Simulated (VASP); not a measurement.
Set up this calculation in VASP 6.6.1, as the native input.

| Property | Result |
| --- | --- |
| Task | single point |
| Functional | TPSS |
| Potentials or basis | VASP PAW PBE potentials, release 64 (Te, Cd) |
| Cutoff | 720 eV |
| k mesh | 12 × 12 × 12 |
| Occupations | gaussian, width 0.03 eV |
| Spin | no spin polarisation |
| Tolerance level | standard |
| Purpose | energy |
| Further INCAR settings | ALGO = Normal; EDIFF = 1e-07; NBANDS = 29 |

The structure of CdTe lies in POSCAR:

```
CdTe
1.0
    0.0000000000      3.2050000000      3.2530750000
    3.2050000000      0.0000000000      3.2530750000
    3.2050000000      3.2050000000      0.0000000000
Te Cd
1 1
Direct
    0.7500000000      0.7500000000      0.7500000000
    0.0078003100      0.0078003100     -0.0078003100
```

This cell differs from its parent crystal: last atom moved by 0.05 Å along z, cell strained by +1.5% along z.

The input as run:

INCAR

```
SYSTEM = CdTe
METAGGA = TPSS
ISMEAR = 0
SIGMA = 0.03
LWAVE = .False.
LCHARG = .False.
ISIF = 2
PREC = Accurate
LASPH = .True.
LREAL = .False.
ALGO = Normal
EDIFF = 1E-7
NELM = 120
GGA_COMPAT = .False.
ENCUT = 720
EFERMI = MIDGAP
LMIXTAU = .True.
KPAR = 2
NBANDS = 29
```

KPOINTS

```
Automatic mesh
0
Gamma
  12 12 12
  0 0 0
```

Potentials or basis: VASP PAW PBE potentials, release 64 (Te, Cd).

Launch:

```sh
$ cat potpaw_PBE.64/Te/POTCAR potpaw_PBE.64/Cd/POTCAR > POTCAR
$ mpirun -np 2 vasp_std > vasp.out
```

It gave:

* Pressure: 3.3 GPa
* Largest force: 0.250 eV/Å
* Band gap on the k mesh: 0.99 eV

Caveat: the cell differs from its parent crystal (last atom moved by 0.05 Å along z, cell strained by +1.5% along z); the cell stands under pressure; the PAW data sets were made with another functional, which shifts forces and pressure a little; spin-orbit coupling is left out, which moves the levels of the heavy elements.

Run time: 41 min on 2 MPI ranks on AMD EPYC 7R43 64-Core Processor (Zen 3) (shared host), peak memory 0.78 GiB a rank.
